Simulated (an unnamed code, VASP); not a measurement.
**Two plane-wave programs on HfSb3Pb2**

```
Hf Sb Pb
1.0
     3.89119   -2.42103    0.00000
     3.89119    2.42103    0.00000
    -2.47487    0.00000    8.78541
Hf Sb Pb
1 3 2
Direct
  0.50000 0.50000 0.50000
  0.00000 0.00000 0.00000
  0.39200 0.39200 0.07240
  0.60800 0.60800 0.92760
  0.76802 0.76802 0.28210
  0.23198 0.23198 0.71790
```

Alike in both runs: task single point; functional PBE; k mesh 4 × 4 × 2; occupations gaussian, width 0.1 eV; no spin polarisation.

```csv
,VASP,unnamed code
version,VASP 6.6.1,unnamed code
potentials or method,"VASP PAW PBE potentials, release 64 (Hf_pv, Sb, Pb_d)","scalar-relativistic, plane waves, PAW"
plane-wave cutoff (eV),520,420
valence electrons in the cell,53,99
```

The unnamed code gave:

* gap on the k mesh at the Fermi level (eV): none
* pressure (GPa): 17.0
* traceless stress, the component that is largest in VASP (GPa): -7.81
* rms of the force components (eV/Å): 3.141

Problem. Which values does VASP return?

Solution. gap on the k mesh at the Fermi level (eV): none; pressure (GPa): 17.3; traceless stress, the component that is largest in VASP (GPa): -8.01; rms of the force components (eV/Å): 3.250.

Atom by atom the forces differ by 0.113 eV/Å (rms over components). A gap of «none» marks a metal or a gap that the smearing closes. VASP's potentials hold 53 valence electrons a cell and the unnamed code's 99, so a difference there can come from the potentials and not from the codes.

The k mesh is coarse, so the values compare programs but aren't converged. Spin-orbit coupling is off throughout.

Cost of the runs:

|  | VASP | unnamed code |
| --- | --- | --- |
| wall time | not given | 19 s |
| run on | 1 core | 1 thread |
| processor | Intel Xeon 6975P-C (Granite Rapids) | Intel Xeon at 2.5 GHz (Skylake/Cascade Lake) |
| launch command | `mpirun -np 1 vasp_std > vasp.out` | `dft run input.yaml --threads 1 --pin off --max-ram 2560MiB --backend cpu --events-out ev --progress --plain --runs-dir out` |

Each run was timed once on a shared host, so it is rough. A time includes anything else that the run computed. The unnamed code was a development build.
